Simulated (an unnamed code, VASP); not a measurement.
## Ta: VASP beside the unnamed code

```
Ta
1.0
     9.00000    0.00000    0.00000
     0.00000    9.10000    0.00000
     0.00000    0.00000    9.20000
Ta
1
Cartesian
  4.6170 4.6091 4.5601
```

Alike in both runs: task single point; functional PBE; k mesh 1 × 1 × 1; occupations fermi-dirac, width 0.1 eV; collinear spin.

```csv
,VASP,unnamed code
version,VASP 6.6.1,unnamed-code development build ahead of 0.2.0
potentials or method,"VASP PAW PBE potentials, release 64 (Ta_pv)","PAW (an earlier, plane waves, scalar-relativistic"
plane-wave cutoff (eV),400,520
```

The unnamed code gave:

```
net moment per atom (μB)                                      : 3.00
size of the moment on the site where the two differ most (μB) : 3.01
```

Which values does VASP return?

net moment per atom (μB): 3.01; size of the moment on the site where the two differ most (μB): 2.13.

Site moments also hang on the region over which each program counts them. The unnamed code's warnings: reached outside group, stability check not made.

Neither program's run includes spin-orbit coupling.
